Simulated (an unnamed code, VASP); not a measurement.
# One calculation of Bi, two programs

INCAR

```
SYSTEM = Bi
PREC     = Accurate       ! precision mode
ENCUT    = 520            ! plane-wave cutoff, eV
EDIFF    = 1E-7           ! SCF threshold, eV
ISMEAR   = -1             ! smearing method
SIGMA    = 0.01           ! smearing width, eV
LREAL    = .FALSE.        ! projectors in reciprocal space
LASPH    = .TRUE.         ! aspherical terms in the spheres
NELM     = 150            ! most SCF steps
ALGO     = Normal         ! electronic algorithm
ISIF     = 2              ! what is computed and relaxed
LWAVE    = .FALSE.        ! write WAVECAR
LCHARG   = .FALSE.        ! write CHGCAR
ISPIN    = 2              ! spin polarisation
MAGMOM   = 3              ! initial moments
LORBIT   = 11             ! projections on sites
GGA      = PE             ! functional
ISYM     = 0            
NBANDS   = 18             ! bands
```

The input KPOINTS:

```
Automatic mesh
0
G
  1 1 1
  0 0 0
```

The input POSCAR:

```
Bi
1.0
   14.0000000000      0.0000000000      0.0000000000
    0.0000000000     14.4000000000      0.0000000000
    0.0000000000      0.0000000000     14.8000000000
Bi
1
Direct
    0.5000000000      0.5000000000      0.5000000000
```

Input for the unnamed code:

```yaml
crystal:
  lattice:
    - [14.0, 0.0, 0.0]
    - [0.0, 14.4, 0.0]
    - [0.0, 0.0, 14.8]
  atoms:
    - { symbol: Bi, position: [0.5, 0.5, 0.5], spin: 3.0 }
  symmetry: { detect: false, time_reversal: true }
hamiltonian:
  xc: pbe
  pseudopotentials:
    kind: paw
    paw:
      Bi: "pseudopotentials/Bi.paw"
basis:
  ecutwfc: 420
  fft_grid_basis: typed
kpoints:
  mp_grid: { grid: [1, 1, 1], shift: [0, 0, 0] }
magnetization:
  spin_polarized: true
scf:
  occupations: { method: fermi_dirac, width: 0.01 }
```

Alike in both runs: task single point; functional PBE; k mesh 1 × 1 × 1; occupations fermi-dirac, width 0.01 eV; collinear spin.

```csv
,VASP,unnamed code
version,VASP 6.6.1,unnamed code
potentials or method,"VASP PAW PBE potentials, release 64 (Bi_d)","plane waves (420 eV) with PAW, scalar-relativistic"
plane-wave cutoff (eV),520,420
valence electrons in the cell,15,15
```

```csv
,VASP,unnamed code,unnamed code less VASP
gap on the k mesh at the Fermi level (eV),1.82,1.82,0.000
net moment per atom (μB),3.00,3.00,0.000
size of the moment on the site where the two differ most (μB),1.28,3.00,+1.715
```

Site moments also hang on the region over which each program counts them.

Spin-orbit coupling is off throughout.

Cost of the runs:

|  | unnamed code | VASP |
| --- | --- | --- |
| wall time | 13 s | not given |
| run on | 4 threads | 1 core |
| processor | Arm Neoverse V1 | Intel Xeon Platinum 8259CL (Skylake/Cascade Lake) |
| launch command | `dft run input.yaml --threads 4 --pin off --max-ram 10240MiB --backend cpu --events-out ev --progress --plain --runs-dir out` | `mpirun -np 1 vasp_gam > vasp.out` |

Each time is that of a single run on a host shared with other jobs, which can slow it. A run may also have computed things that aren't shown. The unnamed code was a development build.
